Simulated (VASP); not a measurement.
The system is CaH.

```
Ca H
1.0
     3.71888    0.00000    0.00000
    -1.85944    3.22064    0.00000
     0.00000    0.00000    4.69898
Ca H
2 2
Direct
  0.33333 0.66667 0.25000
  0.66667 0.33333 0.75000
  0.00000 0.00000 0.00000
  0.00000 0.00000 0.50000
```

The cell was generated, and may not be a known phase.

| Property | Result |
| --- | --- |
| Program | VASP 6.6.1 |
| Task | relaxation of cell and atoms |
| Functional | PBE |
| Potentials or basis | VASP PAW PBE potentials, release 64 (Ca_sv, H) |
| Cutoff | 600 eV |
| k mesh | 6 × 6 × 4 |
| Occupations | gaussian, width 0.1 eV |
| Spin | no spin polarisation |

At the start: pressure 8.9 GPa; volume 14.07 Å³/atom.

Problem. How do energy, volume and symmetry change on relaxing?

Solution. Over 8 steps the energy falls by 170.2 meV/atom and the volume is 17.40 Å³/atom (+23.6 %); space group P6_3/mmc (No. 194, to 0.1 Å) before and after.

The path:
```
step  energy change (eV)  largest force (eV/Å)  pressure (GPa)  volume (Å³)
   1              0.0000                0.0000            8.92        56.28
   2             -0.4027                0.0000            3.73        62.84
   3             -0.5953                0.0000           -0.98        71.94
   4             -0.5971                0.0000           -1.51        73.23
   5             -0.6520                0.0000           -1.05        71.86
   6             -0.6802                0.0000           -0.32        70.11
   7             -0.6802                0.0000           -0.27        70.04
   8             -0.6808                0.0000           -0.06        69.58
```

Final structure:
```
CELL_PARAMETERS angstrom
3.71708 0.00000 0.00000
-1.85854 3.21909 0.00000
0.00000 0.00000 5.81500
ATOMIC_POSITIONS crystal
Ca 0.33333 0.66667 0.25000
Ca 0.66667 0.33333 0.75000
H 0.00000 0.00000 0.00000
H 0.00000 0.00000 0.50000
```

Caveat: the volume moved by over 15 % at a fixed basis, so the end points are rough.

Cost: the PBE cell relaxation behind this (4 atoms in its input) took 6.2 min of wall time on one MPI rank of AMD EPYC 7R13. Command: `mpirun -np 1 vasp_std > vasp.out`. The host was shared, so the time is rough.
